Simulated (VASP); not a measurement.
# SiC (F-43m) in VASP: notebook

The runs below take SiC through single point, relaxation of cell and atoms, with PBEsol.

Everything below comes from runs of VASP 6.6.1. Logs are shortened: lines on timing, memory, paths and dates and some standing lists are left out, and cuts for length are marked.

## 1. The cell of the first run

It takes space group F-43m (No. 216, cubic). The conventional cell has a = 4.442 Å, b = 4.442 Å, c = 4.442 Å, α = 90.00°, β = 90.00°, γ = 90.00°. Within 2.6 Å of Si (site symmetry -43m) lie 4 C at 1.92 Å. C (site symmetry -43m) has 4 Si at 1.92 Å within 2.6 Å.

## 2. Single point, PBEsol (10.96 Å³/atom)

Contents of INCAR:

```
PREC = Accurate ; ENCUT = 600
EDIFF = 1E-6 ; ISMEAR = 0
SIGMA = 0.02 ; LREAL = False
LASPH = True ; NELM = 120
ALGO = Normal ; ISIF = 2
LWAVE = False ; LCHARG = False
GGA = PS ; NBANDS = 11
GGA_COMPAT = False
```

Contents of KPOINTS:

```
Automatic mesh
0
Gamma
  10 10 10
```

Contents of POSCAR:

```
SiC
1.0
    0.0000000000      2.2211453029      2.2211453029
    2.2211453029      0.0000000000      2.2211453029
    2.2211453029      2.2211453029      0.0000000000
Si C
1 1
Direct
    0.0000000000      0.0000000000      0.0000000000
    0.2500000000      0.2500000000      0.2500000000
```

Potentials or basis: VASP PAW PBE potentials, release 64 (Si, C).

Run with:

```console
> cat potpaw_PBE.64/Si/POTCAR potpaw_PBE.64/C/POTCAR > POTCAR
> mpirun -np 1 vasp_std > vasp.out
```

OUTCAR:

```text
PREC = Accurate
   ENCUT = 600
   EDIFF = 1E-6
   ISMEAR = 0
   LREAL = False
   LASPH = True
   NELM = 120
   ISIF = 2
   GGA = PS

 ion  position               nearest neighbor table
   1  0.000  0.000  0.000-   2 1.92   2 1.92   2 1.92   2 1.92
   2  0.250  0.250  0.250-   1 1.92   1 1.92   1 1.92   1 1.92

  LATTYP: Found a face centered cubic cell.
 ALAT       =     4.4422906058

  Lattice vectors:

 A1 = (   0.0000000000,   2.2211453029,   2.2211453029)
 A2 = (   2.2211453029,   0.0000000000,   2.2211453029)
 A3 = (   2.2211453029,   2.2211453029,   0.0000000000)

Analysis of symmetry for initial positions (statically):
=====================================================================
 Subroutine PRICEL returns:
 Original cell was already a primitive cell.

 Routine SETGRP: Setting up the symmetry group for a
 face centered cubic supercell.

 Subroutine GETGRP returns: Found 24 space group operations
 (whereof 24 operations were pure point group operations)
 out of a pool of 48 trial point group operations.

The static configuration has the point symmetry T_d .

Analysis of symmetry for dynamics (positions and initial velocities):
=====================================================================
 Subroutine PRICEL returns:
 Original cell was already a primitive cell.

 Routine SETGRP: Setting up the symmetry group for a
 face centered cubic supercell.

 Subroutine GETGRP returns: Found 24 space group operations
 (whereof 24 operations were pure point group operations)
 out of a pool of 48 trial point group operations.

The dynamic configuration has the point symmetry T_d .

 Subroutine INISYM returns: Found 24 space group operations
 (whereof 24 operations are pure point group operations),
 and found     1 'primitive' translations

----------------------------------------------------------------------------------------

                                     Primitive cell

  volume of cell :      21.9160

  direct lattice vectors                    reciprocal lattice vectors
     0.000000000  2.221145303  2.221145303    -0.225109091  0.225109091  0.225109091
     2.221145303  0.000000000  2.221145303     0.225109091 -0.225109091  0.225109091
     2.221145303  2.221145303  0.000000000     0.225109091  0.225109091 -0.225109091

  length of vectors
     3.141173811  3.141173811  3.141173811     0.389900383  0.389900383  0.389900383

  position of ions in fractional coordinates (direct lattice)
     0.000000000  0.000000000  0.000000000
     0.250000000  0.250000000  0.250000000

  ion indices of the primitive-cell ions
   primitive index   ion index
                 1           1
                 2           2

----------------------------------------------------------------------------------------

 KPOINTS: Automatic mesh

Automatic generation of k-mesh.
 Grid dimensions read from file:
 generate k-points for:   10   10   10

 Generating k-lattice:

  Cartesian coordinates                     Fractional coordinates (reciprocal lattice)
    -0.022510909  0.022510909  0.022510909     0.100000000  0.000000000  0.000000000
     0.022510909 -0.022510909  0.022510909     0.000000000  0.100000000  0.000000000
     0.022510909  0.022510909 -0.022510909     0.000000000  0.000000000  0.100000000

  Length of vectors
     0.038990038  0.038990038  0.038990038

  Shift w.r.t. Gamma in fractional coordinates (k-lattice)
     0.000000000  0.000000000  0.000000000

 Subroutine IBZKPT returns following result:
 ===========================================

 Found     47 irreducible k-points:

 Following reciprocal coordinates:
            Coordinates               Weight
  0.000000  0.000000  0.000000      1.000000
  0.100000  0.000000  0.000000      8.000000
  0.200000  0.000000  0.000000      8.000000
  0.300000  0.000000  0.000000      8.000000
  0.400000  0.000000  0.000000      8.000000
  0.500000  0.000000  0.000000      4.000000
[... 16 lines left out ...]
  0.300000  0.300000  0.000000      6.000000
  0.400000  0.300000  0.000000     24.000000
 [... further k-points ...]
   k-points           NKPTS =     47   k-points in BZ     NKDIM =     47   number of bands    NBANDS=     11
   number of dos      NEDOS =    301   number of ions     NIONS =      2
   total plane-waves  NPLWV =  21952
   dimension x,y,z NGX =    28 NGY =   28 NGZ =   28
   dimension x,y,z NGXF=    56 NGYF=   56 NGZF=   56
   ions per type =               1   1
   NGX,Y,Z   is equivalent  to a cutoff of  14.82, 14.82, 14.82 a.u.
   NGXF,Y,Z  is equivalent  to a cutoff of  29.64, 29.64, 29.64 a.u.
 SYSTEM =  unknown system
   PREC   = accura    normal or accurate (medium, high low for compatibility)
   ISTART =      0    job   : 0-new  1-cont  2-samecut
   ICHARG =      2    charge: 1-file 2-atom 10-const
   ISPIN  =      1    spin polarized calculation?
   LNONCOLLINEAR =      F non collinear calculations
   LSORBIT =      F    spin-orbit coupling
   LASPH  =      T    aspherical Exc in radial PAW
   ENCUT  =  600.0 eV  44.10 Ry    6.64 a.u.   6.27  6.27  6.27*2*pi/ulx,y,z
   NELM   =    120;   NELMIN=  2; NELMDL= -5     # of ELM steps
   EDIFF  = 0.1E-05   stopping-criterion for ELM
   LREAL  =      F    real-space projection
   EDIFFG = 0.1E-04   stopping-criterion for IOM
   NSW    =      0    number of steps for IOM
   IBRION =     -1    ionic relax: 0-MD 1-quasi-New 2-CG
   NFREE  =      0    steps in history (QN), initial steepest desc. (CG)
   ISIF   =      2    stress and relaxation
   ISYM   =      2    0-nonsym 1-usesym 2-fastsym
   POTIM  = 0.5000    time-step for ionic-motion
   TEBEG  =    0.0;   TEEND  =   0.0 temperature during run
   PSTRESS=    0.0 pullay stress
   NELECT =       8.0000    total number of electrons
   NUPDOWN=      -1.0000    fix difference up-down
   EMIN   =  10.00;   EMAX   =-10.00  energy-range for DOS
   EFERMI =   0.00;   METHOD = LEGACY
   ISMEAR =     0;   SIGMA  =   0.02  broadening in eV -4-tet -1-fermi 0-gaus
   EFERMI_NEDOS =   21; number of points for ismear=-14 and -15
   IALGO  =     38    algorithm
   IMIX   =      4    mixing-type and parameters
     AMIX     =   0.40;   BMIX     =  1.00
     AMIX_MAG =   1.60;   BMIX_MAG =  1.00
  volume/ion in A,a.u.               =      10.96        73.95
  Fermi-wavevector in a.u.,A,eV,Ry     =   1.169996  2.210973 18.624901  1.368892
  Thomas-Fermi vector in A             =   2.306461
   LORBIT       =      0    0 simple, 1 ext, 2 COOP (PROOUT), +10 PAW based schemes
   GGA     = PS    functional components
   LHFCALC =     F    Hartree Fock is set to
   AEXX    =    0.0000 exact exchange contribution
   IVDW    =     0    specifies the selected vdW correction
   LEPSILON=     F    determine dielectric tensor
   LRPA    =     F    only Hartree local field effects (RPA)
 non-spin polarized calculation
 Gauss-broadening in eV      SIGMA  =   0.02
  energy-cutoff  :      600.00
  volume of cell :       21.92
 maximum number of plane-waves:       748
 NGX is ok and might be reduce to    28

 number of electron       8.0000000 magnetization

 Free energy of the ion-electron system (eV)
  ---------------------------------------------------
  ext. energy  EPLUGINS =         0.00000000
  ---------------------------------------------------
  free energy    TOTEN  =       -15.87192870 eV

  energy without entropy =      -15.87192870  energy(sigma->0) =      -15.87192870

 E-fermi :   7.5696     XC(G=0): -11.2592

 val. band max:        7.4233123148   @ k =   0.0000   0.0000   0.0000
 cond. band min:       8.7072536707   @ k =   0.5000   0.5000   0.0000
 fundamental gap:      1.2839413558
 Fermi energy:         7.5695866061

 k-point     1 :       0.0000    0.0000    0.0000
  band No.  band energies     occupation
      1      -7.5555      2.00000
      2       7.4233      2.00000
      3       7.4233      2.00000
      4       7.4233      2.00000
      5      12.9466      0.00000
      6      14.2826      0.00000
      7      14.2826      0.00000
      8      14.2826      0.00000
      9      21.5501      0.00000
     10      21.5501      0.00000
     11      22.8164      0.00000

 k-point     2 :       0.1000    0.0000    0.0000
  band No.  band energies     occupation
      1      -7.3681      2.00000
      2       6.4138      2.00000
      3       7.2901      2.00000
      4       7.2901      2.00000
      5      13.2756      0.00000
      6      14.4937      0.00000
      7      14.5186      0.00000
      8      14.5186      0.00000
      9      20.6210      0.00000
     10      20.6210      0.00000
     11      22.9596      0.00000

 k-point     3 :       0.2000    0.0000    0.0000
  band No.  band energies     occupation
      1      -6.8146      2.00000
      2       4.3366      2.00000
      3       6.9855      2.00000
      4       6.9855      2.00000
      5      13.0573      0.00000
      6      14.8862      0.00000
      7      14.8862      0.00000
      8      15.6216      0.00000
      9      19.9609      0.00000
     10      19.9609      0.00000
     11      22.1489      0.00000

 k-point     4 :       0.3000    0.0000    0.0000
  band No.  band energies     occupation
      1      -5.9307      2.00000
      2       2.0966      2.00000
      3       6.6727      2.00000
      4       6.6727      2.00000
      5      12.6537      0.00000
      6      14.8101      0.00000
      7      14.8101      0.00000
      8      16.6337      0.00000
      9      20.6940      0.00000
     10      20.6940      0.00000
     11      21.8132      0.00000
[... 239 lines left out ...]
 k-point    22 :      -0.2000    0.2000    0.0000
  band No.  band energies     occupation
      1      -5.6334      2.00000
      2       2.6938      2.00000
      3       4.2809      2.00000
      4       6.7748      2.00000
      5      13.6052      0.00000
      6      14.8773      0.00000
      7      15.3639      0.00000
      8      16.0430      0.00000
      9      18.6249      0.00000
     10      22.1536      0.00000
     11      25.7980      0.00000

 k-point    23 :       0.3000    0.3000    0.0000
  band No.  band energies     occupation
      1      -5.3769      2.00000
      2       3.0801      2.00000
      3       5.1228      2.00000
      4       5.1228      2.00000
      5      10.3877      0.00000
      6      12.7022      0.00000
      7      18.3438      0.00000
      8      18.3438      0.00000
      9      19.0995      0.00000
     10      24.0255      0.00000
     11      28.2229      0.00000

 k-point    24 :       0.4000    0.3000    0.0000
  band No.  band energies     occupation
      1      -4.5458      2.00000
      2       1.8995      2.00000
      3       4.3547      2.00000
      4       4.8678      2.00000
      5      10.1350      0.00000
      6      12.7017      0.00000
      7      18.3746      0.00000
      8      18.7523      0.00000
      9      20.4434      0.00000
     10      24.9181      0.00000
     11      27.6985      0.00000

 [... further k-points ...]

------------------------ aborting loop because EDIFF is reached ----------------------------------------

  FORCE on cell =-STRESS in cart. coord.  units (eV):
  Direction    XX          YY          ZZ          XY          YZ          ZX
  --------------------------------------------------------------------------------------
  -------------------------------------------------------------------------------------
  Total       -1.5505830     -1.5505830     -1.5505830     -0.0000000      0.0000000      0.0000000
  in kB     -113.3560498   -113.3560498   -113.3560498     -0.0000000      0.0000000      0.0000000
  external PRESSURE =    -113.3560498 kB  Pullay stress =       0.0000000 kB

 VOLUME and BASIS-vectors are now :
 -----------------------------------------------------------------------------
  energy-cutoff  :      600.00
  volume of cell :       21.92
      direct lattice vectors                 reciprocal lattice vectors
     0.000000000  2.221145303  2.221145303    -0.225109091  0.225109091  0.225109091
     2.221145303  0.000000000  2.221145303     0.225109091 -0.225109091  0.225109091
     2.221145303  2.221145303  0.000000000     0.225109091  0.225109091 -0.225109091

 POSITION                                       TOTAL-FORCE (eV/Angst)
 -----------------------------------------------------------------------------------
      0.00000      0.00000      0.00000         0.000000      0.000000      0.000000
      1.11057      1.11057      1.11057        -0.000000     -0.000000     -0.000000
 -----------------------------------------------------------------------------------
    total drift:                               -0.000000     -0.000000     -0.000000

  FREE ENERGIE OF THE ION-ELECTRON SYSTEM (eV)
  ---------------------------------------------------
  free  energy   TOTEN  =       -15.8719287020 eV

  energy  without entropy=      -15.8719287020  energy(sigma->0) =      -15.87192870
```

It took 14 s on 1 thread of Intel Xeon Platinum 8259CL at 2.50GHz (Skylake/Cascade Lake), shared host; peak memory 0.15 GiB.

Results:

- Free energy: -15.8719 eV
- Pressure: -11.3 GPa
- Band gap on the k mesh: 1.28 eV (least direct gap 4.38 eV)

Levels at points of the mesh, in eV from the valence-band top:
```
           k point  band 2  band 3  band 4  band 5  band 6  band 7
(0.00, 0.00, 0.00)    0.00    0.00    0.00    5.52    6.86    6.86
(0.50, 0.00, 0.00)   -8.29   -1.04   -1.04    4.86    6.91    6.91
(0.50, 0.50, 0.00)   -7.65   -3.10   -3.10    1.28    4.01   13.30
```

Caveat: the cell stands under tension; the PAW data sets were made with another functional, which shifts forces and pressure a little. A k mesh can miss the band edges.

## 3. Single point, PBEsol (11.27 Å³/atom)

This run uses another cell than the first one, of 11.27 Å³/atom.

Contents of INCAR:

```
ALGO = Normal ; EDIFF = 1E-6
ENCUT = 600 ; GGA = PS
GGA_COMPAT = False ; ISIF = 2
ISMEAR = 0 ; LASPH = True
LCHARG = False ; LREAL = False
LWAVE = False ; NBANDS = 11
NELM = 120 ; PREC = Accurate
SIGMA = 0.02
```

Contents of KPOINTS:

```
k-points
0
Gamma
  10 10 10
```

Contents of POSCAR:

```
SiC
1.0
    0.0000000000      2.2419048734      2.2419048734
    2.2419048734      0.0000000000      2.2419048734
    2.2419048734      2.2419048734      0.0000000000
Si C
1 1
Direct
    0.0000000000      0.0000000000      0.0000000000
    0.2500000000      0.2500000000      0.2500000000
```

Potentials or basis: VASP PAW PBE potentials, release 64 (Si, C).

Run with:

```console
> cat potpaw_PBE.64/Si/POTCAR potpaw_PBE.64/C/POTCAR > POTCAR
> mpirun -np 1 vasp_std > vasp.out
```

It took 14 s on 1 thread of Intel Xeon Platinum 8259CL at 2.50GHz (Skylake/Cascade Lake), shared host; peak memory 0.15 GiB.

Results (log left out):

```yaml
Free_energy: -15.8194 eV
Pressure: -16.0 GPa
Band_gap_on_the_k_mesh: 1.31 eV (least direct gap 4.35 eV)
```

Levels at points of the mesh, in eV from the valence-band top:
| k point | band 2 | band 3 | band 4 | band 5 | band 6 | band 7 |
| --- | --- | --- | --- | --- | --- | --- |
| (0.00, 0.00, 0.00) | 0.00 | 0.00 | 0.00 | 5.20 | 6.68 | 6.68 |
| (0.50, 0.00, 0.00) | -8.14 | -1.03 | -1.03 | 4.62 | 6.80 | 6.80 |
| (0.50, 0.50, 0.00) | -7.57 | -3.04 | -3.04 | 1.31 | 3.91 | 12.98 |

Caveat: the cell stands under tension; the PAW data sets were made with another functional, which shifts forces and pressure a little.

## 4. Relaxation of cell and atoms, PBEsol

This run uses another cell than the first one, of 10.35 Å³/atom.

Contents of INCAR:

```
  ALGO = Normal
  EDIFF = 1E-7
  EDIFFG = -0.002
  ENCUT = 600
  GGA = PS
  GGA_COMPAT = False
  IBRION = 2
  ISIF = 3
  ISMEAR = 0
  LASPH = True
  LCHARG = False
  LREAL = False
  LWAVE = False
  NELM = 120
  NELMIN = 4
  NSW = 100
  PREC = Accurate
  SIGMA = 0.02
```

KPOINTS is that of step 3.

Contents of POSCAR:

```
SiC
1.0
    0.0000000000      2.1790000000      2.1790000000
    2.1790000000      0.0000000000      2.1790000000
    2.1790000000      2.1790000000      0.0000000000
Si C
1 1
Direct
    0.0000000000      0.0000000000      0.0000000000
    0.2500000000      0.2500000000      0.2500000000
```

Run with:

```console
> cat potpaw_PBE.64/Si/POTCAR potpaw_PBE.64/C/POTCAR > POTCAR
> mpirun -np 1 vasp_std > vasp.out
```

It took 19 s on 1 thread of Intel Xeon Platinum 8259CL at 2.50GHz (Skylake/Cascade Lake), shared host; peak memory 0.15 GiB.

It converged, with:

| Property | Result |
| --- | --- |
| Free energy | -15.9161 eV |
| Relaxed volume | 10.35 Å³/atom |
| Relaxed cell | a = 3.082 Å, b = 3.082 Å, c = 3.082 Å, α = 60.00°, β = 60.00°, γ = 60.00° |
| Space group after relaxing (to 0.1 Å) | F-43m (No. 216) |
| Energy gained by relaxing | 0.0 meV/atom |
| Ionic steps | 3 |
| Pressure after relaxing | 0.0 GPa |
| Band gap on the k mesh | 1.23 eV (least direct gap 4.44 eV) |

Final structure:
```xyz
2
Lattice="0.0000 2.1791 2.1791 2.1791 0.0000 2.1791 2.1791 2.1791 0.0000" Properties=species:S:1:pos:R:3 pbc="T T T"
Si    0.0000    0.0000    0.0000
C     1.0896    1.0896    1.0896
```

Levels at points of the mesh, in eV from the valence-band top:
```
           k point  band 1  band 2  band 3  band 4  band 5  band 6  band 7  band 8
(0.00, 0.00, 0.00)  -15.42    0.00    0.00    0.00    6.18    7.24    7.24    7.24
(0.50, 0.00, 0.00)  -11.82   -8.60   -1.06   -1.06    5.37    7.14    7.14    9.91
(0.50, 0.50, 0.00)  -10.36   -7.83   -3.21   -3.21    1.23    4.20   13.95   13.95
```

Caveat: the PAW data sets were made with another functional, which shifts forces and pressure a little. A k mesh can miss the band edges.

## 5. Overview

```tsv
task	cell	gap on the mesh (eV)	pressure (GPa)
single point	a = 3.141 Å, angles 60.0°, 2 atoms	1.28	-11.3
single point	a = 3.171 Å, angles 60.0°, 2 atoms	1.31	-16.0
relaxation of cell and atoms	relaxed from a = 3.082 Å, angles 60.0°, 2 atoms	1.23	0.0
```

Alike in all rows: level PBEsol; potentials or basis VASP PAW PBE potentials, release 64 (Si, C); no spin polarisation; k mesh 10 × 10 × 10; cutoff (eV) 600; smearing gaussian 0.02 eV.

Caveats: the PAW data sets were made with another functional, which shifts forces and pressure a little; the cell stands under tension (at least some runs).

Total energies depend on the potentials used, so only differences within one code and one set of settings carry meaning.
